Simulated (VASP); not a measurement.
## HfB2: single point with revPBE

The system is HfB2.

```
Hf B
1.0
     3.14000    0.00000    0.00000
    -1.57000    2.71932    0.00000
     0.00000    0.00000    3.48000
Hf B
1 2
Direct
  0.00000 0.00000 0.00000
  0.33333 0.66667 0.50000
  0.66667 0.33333 0.50000
```

```json
{
 "Program": "VASP 6.6.1",
 "Task": "single point",
 "Functional": "revPBE",
 "Potentials or basis": "VASP PAW PBE potentials, release 64 (Hf_pv, B)",
 "Cutoff": "500 eV",
 "k mesh": "11 × 11 × 9",
 "Occupations": "fermi-dirac, width 0.15 eV",
 "Spin": "no spin polarisation",
 "Dipole correction": "no",
 "Further INCAR settings": "ALGO = Normal; EDIFF = 1e-06; NBANDS = 15"
}
```

| Property | Result |
| --- | --- |
| Pressure | 4.1 GPa |
| Band gap on the k mesh | zero (bands 8 and 9 overlap by 1.30 eV) |

Levels at points of the mesh, in eV from the Fermi level:
| k point | band 6 | band 7 | band 8 | band 9 | band 10 | band 11 |
| --- | --- | --- | --- | --- | --- | --- |
| (0.00, 0.00, 0.00) | -2.88 | -2.88 | -2.78 | 4.06 | 4.06 | 4.70 |

It took 19 s on 1 thread of Intel Xeon 8481C, on a shared host, peak memory 0.16 GiB.

Caveat: the cell stands under pressure; the PAW data sets were made with another functional, which shifts forces and pressure a little; spin-orbit coupling is left out, which moves the levels of the heavy elements.
